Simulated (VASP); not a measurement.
Sb:

```xyz
1
Lattice="-1.9129 1.9129 1.9129 1.9129 -1.9129 1.9129 1.9129 1.9129 -1.9129" Properties=species:S:1:pos:R:3 pbc="T T T"
Sb    0.0000    0.0000    0.0000
```

This isn't the form of Sb at room conditions, which is rhombohedral.

| Property | Result |
| --- | --- |
| Program | VASP 6.6.1 |
| Task | relaxation of cell and atoms |
| Functional | PBE |
| Potentials or basis | VASP PAW PBE potentials, release 64 (Sb) |
| Cutoff | 600 eV |
| k mesh | 15 × 15 × 15 |
| Occupations | fermi-dirac, width 0.05 eV |
| Spin | non-collinear spin, zero start, spin-orbit coupling |
| Starting moments | [[0.0, 0.0, 0.0]] μB |

At the start: pressure -1.6 GPa; volume 28.00 Å³/atom.

Question: How do energy, volume and symmetry change on relaxing?

Answer: Over 3 steps the energy falls by 4.1 meV/atom and the volume is 27.18 Å³/atom (-2.9 %); space group Im-3m (No. 229, to 0.1 Å) before and after; moment 0.00 μB per cell.

Step by step:
| step | energy change (eV) | largest force (eV/Å) | pressure (GPa) | volume (Å³) |
| --- | --- | --- | --- | --- |
| 1 | 0.0000 | 0.0000 | -1.57 | 28.00 |
| 2 | -0.0036 | 0.0000 | 0.61 | 26.91 |
| 3 | -0.0041 | 0.0000 | 0.01 | 27.18 |

Final structure:
```
Sb
1.0
    -1.89417    1.89417    1.89417
     1.89417   -1.89417    1.89417
     1.89417    1.89417   -1.89417
Sb
1
Direct
  0.00000 0.00000 0.00000
```

The PBE cell relaxation with spin-orbit coupling behind this took 92 s of wall time on one MPI rank of AMD EPYC 9R45 (Zen 5). Launch command: `mpirun -np 1 vasp_ncl > vasp.out`. The host was shared with other jobs.
